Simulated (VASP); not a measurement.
# H3Rh in VASP: a series of runs

The runs below take H3Rh through single point, relaxation of cell and atoms, with PBE.

Program: VASP 6.6.1. These are calculated values, not measurements. Logs are shortened: lines on timing, memory, paths and dates and some standing lists are left out, and cuts for length are marked.

### Step 1. The cell of the first run

The structure is cubic, space group Pm-3m (No. 221). Conventional cell: a = 2.835 Å, b = 2.835 Å, c = 2.835 Å, α = 90.00°, β = 90.00°, γ = 90.00°. H (site symmetry 4/mmm) has 8 H at 2.00 Å and 4 Rh at 2.00 Å within 2.7 Å. Within 2.7 Å of Rh (site symmetry m-3m) lie 12 H at 2.00 Å.

The cell was generated, and may not be a known phase.

### Step 2. Single point, PBE

The input, INCAR:

```
SYSTEM = H3Rh
PREC = Accurate
ENCUT = 500
EDIFF = 1E-6
ISMEAR = 0
SIGMA = 0.1
LREAL = .False.
LASPH = .True.
NELM = 120
ALGO = Normal
ISIF = 2
LWAVE = .False.
LCHARG = .False.
GGA = PE
NBANDS = 17
GGA_COMPAT = .False.
```

The input, KPOINTS:

```
Automatic mesh
0
Gamma
  6 6 6
  0 0 0
```

The input, POSCAR:

```
H3Rh
1.0
    2.8353251490      0.0000000000      0.0000000000
    0.0000000000      2.8353251490      0.0000000000
    0.0000000000      0.0000000000      2.8353251490
H Rh
3 1
Direct
    0.5000000000      0.5000000000      0.0000000000
    0.5000000000      0.0000000000      0.5000000000
    0.0000000000      0.5000000000      0.5000000000
    0.0000000000      0.0000000000      0.0000000000
```

Potentials or basis: VASP PAW PBE potentials, release 64 (H, Rh_pv).

Started as:

```bash
$ cat potpaw_PBE.64/H/POTCAR potpaw_PBE.64/Rh_pv/POTCAR > POTCAR
$ mpirun -np 1 vasp_std > vasp.out
```

OUTCAR:

```text
SYSTEM = H3Rh
   PREC = Accurate
   ENCUT = 500
   EDIFF = 1E-6
   ISMEAR = 0
   LREAL = .False.
   LASPH = .True.
   NELM = 120
   ISIF = 2
   GGA = PE

 ion  position               nearest neighbor table
   1  0.500  0.500  0.000-   4 2.00   4 2.00   4 2.00   4 2.00
   2  0.500  0.000  0.500-   4 2.00   4 2.00   4 2.00   4 2.00
   3  0.000  0.500  0.500-   4 2.00   4 2.00   4 2.00   4 2.00
   4  0.000  0.000  0.000-   1 2.00   2 2.00   3 2.00   2 2.00   3 2.00   1 2.00   3 2.00   3 2.00
                             1 2.00   2 2.00   2 2.00   1 2.00

  LATTYP: Found a simple cubic cell.
 ALAT       =     2.8353251490

  Lattice vectors:

 A1 = (   2.8353251490,   0.0000000000,   0.0000000000)
 A2 = (   0.0000000000,   2.8353251490,   0.0000000000)
 A3 = (   0.0000000000,   0.0000000000,   2.8353251490)

Analysis of symmetry for initial positions (statically):
=====================================================================
 Subroutine PRICEL returns:
 Original cell was already a primitive cell.

 Routine SETGRP: Setting up the symmetry group for a
 simple cubic supercell.

 Subroutine GETGRP returns: Found 48 space group operations
 (whereof 48 operations were pure point group operations)
 out of a pool of 48 trial point group operations.

The static configuration has the point symmetry O_h .

Analysis of symmetry for dynamics (positions and initial velocities):
=====================================================================
 Subroutine PRICEL returns:
 Original cell was already a primitive cell.

 Routine SETGRP: Setting up the symmetry group for a
 simple cubic supercell.

 Subroutine GETGRP returns: Found 48 space group operations
 (whereof 48 operations were pure point group operations)
 out of a pool of 48 trial point group operations.

The dynamic configuration has the point symmetry O_h .

 Subroutine INISYM returns: Found 48 space group operations
 (whereof 48 operations are pure point group operations),
 and found     1 'primitive' translations

----------------------------------------------------------------------------------------

                                     Primitive cell

  volume of cell :      22.7934

  direct lattice vectors                    reciprocal lattice vectors
     2.835325149  0.000000000  0.000000000     0.352693235  0.000000000  0.000000000
     0.000000000  2.835325149  0.000000000     0.000000000  0.352693235  0.000000000
     0.000000000  0.000000000  2.835325149     0.000000000  0.000000000  0.352693235

  length of vectors
     2.835325149  2.835325149  2.835325149     0.352693235  0.352693235  0.352693235

  position of ions in fractional coordinates (direct lattice)
     0.500000000  0.500000000  0.000000000
     0.500000000  0.000000000  0.500000000
     0.000000000  0.500000000  0.500000000
     0.000000000  0.000000000  0.000000000

  ion indices of the primitive-cell ions
   primitive index   ion index
                 1           1
                 2           2
                 3           3
                 4           4

----------------------------------------------------------------------------------------

 KPOINTS: Automatic mesh

Automatic generation of k-mesh.
 Grid dimensions read from file:
 generate k-points for:    6    6    6

 Generating k-lattice:

  Cartesian coordinates                     Fractional coordinates (reciprocal lattice)
     0.058782206  0.000000000  0.000000000     0.166666667  0.000000000  0.000000000
     0.000000000  0.058782206  0.000000000     0.000000000  0.166666667  0.000000000
     0.000000000  0.000000000  0.058782206     0.000000000  0.000000000  0.166666667

  Length of vectors
     0.058782206  0.058782206  0.058782206

  Shift w.r.t. Gamma in fractional coordinates (k-lattice)
     0.000000000  0.000000000  0.000000000

 Subroutine IBZKPT returns following result:
 ===========================================

 Found     20 irreducible k-points:

 Following reciprocal coordinates:
            Coordinates               Weight
  0.000000  0.000000  0.000000      1.000000
  0.166667  0.000000  0.000000      6.000000
  0.333333  0.000000  0.000000      6.000000
  0.500000  0.000000  0.000000      3.000000
  0.166667  0.166667  0.000000     12.000000
  0.333333  0.166667  0.000000     24.000000
[... 12 lines left out ...]
  0.500000  0.500000  0.333333      6.000000
  0.500000  0.500000  0.500000      1.000000
   k-points           NKPTS =     20   k-points in BZ     NKDIM =     20   number of bands    NBANDS=     17
   number of dos      NEDOS =    301   number of ions     NIONS =      4
   total plane-waves  NPLWV =  13824
   dimension x,y,z NGX =    24 NGY =   24 NGZ =   24
   dimension x,y,z NGXF=    48 NGYF=   48 NGZF=   48
   ions per type =               3   1
   NGX,Y,Z   is equivalent  to a cutoff of  14.07, 14.07, 14.07 a.u.
   NGXF,Y,Z  is equivalent  to a cutoff of  28.14, 28.14, 28.14 a.u.
 SYSTEM =  H3Rh
   PREC   = accura    normal or accurate (medium, high low for compatibility)
   ISTART =      0    job   : 0-new  1-cont  2-samecut
   ICHARG =      2    charge: 1-file 2-atom 10-const
   ISPIN  =      1    spin polarized calculation?
   LNONCOLLINEAR =      F non collinear calculations
   LSORBIT =      F    spin-orbit coupling
   LASPH  =      T    aspherical Exc in radial PAW
   ENCUT  =  500.0 eV  36.75 Ry    6.06 a.u.   5.17  5.17  5.17*2*pi/ulx,y,z
   NELM   =    120;   NELMIN=  2; NELMDL= -5     # of ELM steps
   EDIFF  = 0.1E-05   stopping-criterion for ELM
   LREAL  =      F    real-space projection
   EDIFFG = 0.1E-04   stopping-criterion for IOM
   NSW    =      0    number of steps for IOM
   IBRION =     -1    ionic relax: 0-MD 1-quasi-New 2-CG
   NFREE  =      0    steps in history (QN), initial steepest desc. (CG)
   ISIF   =      2    stress and relaxation
   ISYM   =      2    0-nonsym 1-usesym 2-fastsym
   POTIM  = 0.5000    time-step for ionic-motion
   TEBEG  =    0.0;   TEEND  =   0.0 temperature during run
   PSTRESS=    0.0 pullay stress
   NELECT =      18.0000    total number of electrons
   NUPDOWN=      -1.0000    fix difference up-down
   EMIN   =  10.00;   EMAX   =-10.00  energy-range for DOS
   EFERMI =   0.00;   METHOD = LEGACY
   ISMEAR =     0;   SIGMA  =   0.10  broadening in eV -4-tet -1-fermi 0-gaus
   EFERMI_NEDOS =   21; number of points for ismear=-14 and -15
   IALGO  =     38    algorithm
   IMIX   =      4    mixing-type and parameters
     AMIX     =   0.40;   BMIX     =  1.00
     AMIX_MAG =   1.60;   BMIX_MAG =  1.00
  volume/ion in A,a.u.               =       5.70        38.45
  Fermi-wavevector in a.u.,A,eV,Ry     =   1.513199  2.859532 31.154241  2.289772
  Thomas-Fermi vector in A             =   2.623022
   LORBIT       =      0    0 simple, 1 ext, 2 COOP (PROOUT), +10 PAW based schemes
   GGA     = PE    functional components
   LHFCALC =     F    Hartree Fock is set to
   AEXX    =    0.0000 exact exchange contribution
   IVDW    =     0    specifies the selected vdW correction
   LEPSILON=     F    determine dielectric tensor
   LRPA    =     F    only Hartree local field effects (RPA)
 non-spin polarized calculation
 Gauss-broadening in eV      SIGMA  =   0.10
  energy-cutoff  :      500.00
  volume of cell :       22.79
 maximum number of plane-waves:       588
 NGX is ok and might be reduce to    24

 number of electron      17.9999993 magnetization

 Free energy of the ion-electron system (eV)
  ---------------------------------------------------
  ext. energy  EPLUGINS =         0.00000000
  ---------------------------------------------------
  free energy    TOTEN  =       -16.57928544 eV

  energy without entropy =      -16.57732169  energy(sigma->0) =      -16.57830356

 E-fermi :   8.8377     XC(G=0): -12.7074

 val. band max:        8.7693450611   @ k =   0.5000   0.3333   0.0000
 cond. band min:       9.1317649642   @ k =   0.3333   0.3333   0.0000
 fundamental gap:      0.3624199031
 Fermi energy:         8.8377481526

 k-point     1 :       0.0000    0.0000    0.0000
  band No.  band energies     occupation
      1     -38.2443      2.00000
      2     -38.2443      2.00000
      3     -38.2443      2.00000
      4      -3.9899      2.00000
      5       2.3614      2.00000
      6       2.3614      2.00000
[... 9 lines left out ...]
     16      29.3232      0.00000
     17      29.6962      0.00000

 k-point     2 :       0.1667    0.0000    0.0000
  band No.  band energies     occupation
      1     -38.3081      2.00000
      2     -38.2390      2.00000
      3     -38.2390      2.00000
      4      -3.4336      2.00000
      5       2.4636      2.00000
      6       2.6681      2.00000
[... 9 lines left out ...]
     16      29.3229      0.00000
     17      29.7675      0.00000

 k-point     3 :       0.3333    0.0000    0.0000
  band No.  band energies     occupation
      1     -38.4340      2.00000
      2     -38.2284      2.00000
      3     -38.2284      2.00000
      4      -1.9015      2.00000
      5       2.0075      2.00000
      6       3.4253      2.00000
[... 9 lines left out ...]
     16      28.2522      0.00000
     17      28.2522      0.00000

 k-point     4 :       0.5000    0.0000    0.0000
  band No.  band energies     occupation
      1     -38.4962      2.00000
      2     -38.2231      2.00000
      3     -38.2231      2.00000
      4       0.1561      2.00000
      5       0.2542      2.00000
      6       3.9293      2.00000
[... 9 lines left out ...]
     16      26.1909      0.00000
     17      26.1909      0.00000
[... 263 lines left out ...]
      1     -38.4489      2.00000
      2     -38.3855      2.00000
      3     -38.3813      2.00000
      4       0.7061      2.00000
      5       1.8197      2.00000
      6       1.8575      2.00000
[... 9 lines left out ...]
     16      26.5762      0.00000
     17      29.3304      0.00000

 k-point    19 :       0.5000    0.5000    0.3333
  band No.  band energies     occupation
      1     -38.4412      2.00000
      2     -38.4412      2.00000
      3     -38.3764      2.00000
      4       0.8012      2.00000
      5       1.5478      2.00000
      6       1.5478      2.00000
[... 9 lines left out ...]
     16      24.6307      0.00000
     17      29.3279      0.00000

 k-point    20 :       0.5000    0.5000    0.5000
  band No.  band energies     occupation
      1     -38.4335      2.00000
      2     -38.4335      2.00000
      3     -38.4335      2.00000
      4       1.0862      2.00000
      5       1.0862      2.00000
      6       1.0862      2.00000
[... 9 lines left out ...]
     16      22.4561      0.00000
     17      29.3283      0.00000

------------------------ aborting loop because EDIFF is reached ----------------------------------------

  FORCE on cell =-STRESS in cart. coord.  units (eV):
  Direction    XX          YY          ZZ          XY          YZ          ZX
  --------------------------------------------------------------------------------------
  -------------------------------------------------------------------------------------
  Total       -0.0414537     -0.0414537     -0.0414537      0.0000000      0.0000000     -0.0000000
  in kB       -2.9138386     -2.9138386     -2.9138386      0.0000000      0.0000000     -0.0000000
  external PRESSURE =      -2.9138386 kB  Pullay stress =       0.0000000 kB

 VOLUME and BASIS-vectors are now :
 -----------------------------------------------------------------------------
  energy-cutoff  :      500.00
  volume of cell :       22.79
      direct lattice vectors                 reciprocal lattice vectors
     2.835325149  0.000000000  0.000000000     0.352693235  0.000000000  0.000000000
     0.000000000  2.835325149  0.000000000     0.000000000  0.352693235  0.000000000
     0.000000000  0.000000000  2.835325149     0.000000000  0.000000000  0.352693235

 POSITION                                       TOTAL-FORCE (eV/Angst)
 -----------------------------------------------------------------------------------
      1.41766      1.41766      0.00000         0.000000      0.000000      0.000000
      1.41766      0.00000      1.41766         0.000000      0.000000      0.000000
      0.00000      1.41766      1.41766         0.000000      0.000000      0.000000
      0.00000      0.00000      0.00000         0.000000      0.000000      0.000000
 -----------------------------------------------------------------------------------
    total drift:                                0.000000      0.000000      0.000000

  FREE ENERGIE OF THE ION-ELECTRON SYSTEM (eV)
  ---------------------------------------------------
  free  energy   TOTEN  =       -16.5792854393 eV

  energy  without entropy=      -16.5773216878  energy(sigma->0) =      -16.57830356
```

Wall time 14 s (1 thread of Intel Xeon 8259CL, shared host); peak memory 0.14 GiB.

What came out:

```yaml
Free_energy: -16.5793 eV
Pressure: -0.3 GPa
Band_gap_on_the_k_mesh: zero (bands 9 and 10 overlap by 4.75 eV)
```

Caveat: the k points lie up to 0.37 Å⁻¹ apart, too coarse for converged energies and pressures of a metal.

### Step 3. Single point, PBE

This run uses another cell than the first one, of 5.73 Å³/atom.

The input, INCAR:

```
  PREC = Accurate
  ENCUT = 500
  EDIFF = 1E-6
  ISMEAR = 0
  SIGMA = 0.1
  LREAL = F
  LASPH = T
  NELM = 120
  ALGO = Normal
  ISIF = 2
  LWAVE = F
  LCHARG = F
  GGA = PE
  NBANDS = 17
  GGA_COMPAT = F
```

The input, KPOINTS:

```
regular mesh
0
Gamma
  4 4 6
```

The input, POSCAR:

```
H3Rh
1.0
    2.8404974681      0.0000000000      0.0000000000
    0.0000000000      2.8404974681      0.0000000000
    0.0000000000      0.0000000000      2.8411600540
H Rh
3 1
Direct
    0.5000000000      0.5000000000      0.0000000000
    0.5000000000      0.0000000000      0.5000000000
    0.0000000000      0.5000000000      0.5000000000
    0.0000000000      0.0000000000      0.0000000000
```

Potentials or basis: VASP PAW PBE potentials, release 64 (H, Rh_pv).

Started as:

```bash
$ cat potpaw_PBE.64/H/POTCAR potpaw_PBE.64/Rh_pv/POTCAR > POTCAR
$ mpirun -np 1 vasp_std > vasp.out
```

Wall time 16 s (1 thread of Intel Xeon 8259CL, shared host); peak memory 0.14 GiB.

It converged, with:

* Free energy: -16.4602 eV
* Pressure: -0.2 GPa
* Band gap on the k mesh: zero (bands 9 and 10 overlap by 4.76 eV)

Levels at points of the mesh, in eV from the Fermi level:
| k point | band 5 | band 6 | band 7 | band 8 | band 9 | band 10 | band 11 | band 12 | band 13 | band 14 |
| --- | --- | --- | --- | --- | --- | --- | --- | --- | --- | --- |
| (0.00, 0.00, 0.00) | -6.41 | -6.40 | -1.41 | -1.41 | -1.40 | 5.03 | 5.03 | 8.93 | 8.94 | 8.94 |
| (0.50, 0.00, 0.00) | -8.52 | -4.84 | -2.99 | -2.98 | -1.27 | 0.68 | 1.15 | 11.84 | 14.30 | 14.31 |
| (0.50, 0.50, 0.00) | -4.68 | -4.67 | -4.67 | -2.66 | -2.66 | -0.37 | 4.13 | 5.85 | 12.80 | 12.80 |
| (0.00, 0.00, 0.50) | -8.53 | -4.84 | -2.99 | -2.99 | -1.26 | 0.67 | 1.16 | 11.84 | 14.30 | 14.30 |
| (0.50, 0.00, 0.50) | -4.68 | -4.68 | -4.67 | -2.66 | -2.65 | -0.38 | 4.13 | 5.85 | 12.80 | 12.81 |
| (0.50, 0.50, 0.50) | -7.68 | -7.68 | -0.28 | -0.27 | 4.38 | 4.95 | 4.95 | 4.95 | 5.07 | 5.07 |

Caveat: the k points lie up to 0.55 Å⁻¹ apart, too coarse for converged energies and pressures of a metal.

(Continued in part 2 of 2.)

The gap in the log of VASP goes by the Fermi energy; the results here count the filled bands.